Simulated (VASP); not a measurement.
Wanted: the native input for a VASP 6.6.1 run.

```yaml
Task: single point
Functional: PBEsol
Dispersion: D4
Potentials_or_basis: VASP PAW PBE potentials, release 64 (Se, W_sv, S, Ta_pv)
Cutoff: 400 eV
k_mesh: 12 × 12 × 1
Occupations: gaussian, width 0.04 eV
Spin: no spin polarisation
Dipole_correction: yes
Further_INCAR_settings: ALGO = Normal; EDIFF = 1e-06; NBANDS = 34; NELMDL = -8
```

The structure of TaWSe2S2 (an interface model) lies in POSCAR:

```
TaWSe2S2
1.0
    3.2678454679      0.0000000000      0.0000000000
   -1.6339227340      2.8300371909      0.0000000000
    0.0000000000      0.0000000000     24.6800000000
Se W S Ta
2 1 2 1
Direct
    0.6666666667      0.3333333333      0.3122526808
    0.6666666667      0.3333333333      0.4477255099
    0.3333333333      0.6666666667      0.3799688020
    0.3333333333      0.6666666667      0.5614795798
    0.3333333333      0.6666666667      0.6883702422
    0.0000000000      0.0000000000      0.6247898952
```

These files were run (other wordings do the same):

INCAR

```
ALGO = Normal
DIPOL = 0.5 0.5 0.502
EDIFF = 1E-6
ENCUT = 400
GGA = PS
GGA_COMPAT = False
IDIPOL = 3
ISIF = 2
ISMEAR = 0
IVDW = 13
LASPH = True
LCHARG = True
LDIPOL = True
LELF = True
LREAL = False
LVACPOTAV = True
LVHAR = True
LWAVE = False
NBANDS = 34
NELM = 120
NELMDL = -8
PREC = Accurate
SIGMA = 0.04
```

KPOINTS

```
k-points
0
Gamma
  12 12 1
```

Potentials or basis: VASP PAW PBE potentials, release 64 (Se, W_sv, S, Ta_pv).

The run is started by

```sh
$ cat potpaw_PBE.64/Se/POTCAR potpaw_PBE.64/W_sv/POTCAR potpaw_PBE.64/S/POTCAR potpaw_PBE.64/Ta_pv/POTCAR > POTCAR
$ mpirun -np 1 vasp_std > vasp.out
```

Results of the run:

| Property | Result |
| --- | --- |
| Largest force | 0.060 eV/Å |
| Band gap on the k mesh | zero (an odd number of electrons rules out a gap without spin polarisation) |
| Dispersion energy per atom | -0.202 eV |

Caveat: the PAW data sets were made with another functional, which shifts forces and pressure a little; spin-orbit coupling is left out, which moves the levels of the heavy elements; an odd number of electrons without spin polarisation forces a metal; a magnetic or distorted state may lie lower.

Run time: 4.1 min on 1 thread of Intel Xeon 8481C, with other jobs on the host, peak memory 0.37 GiB.
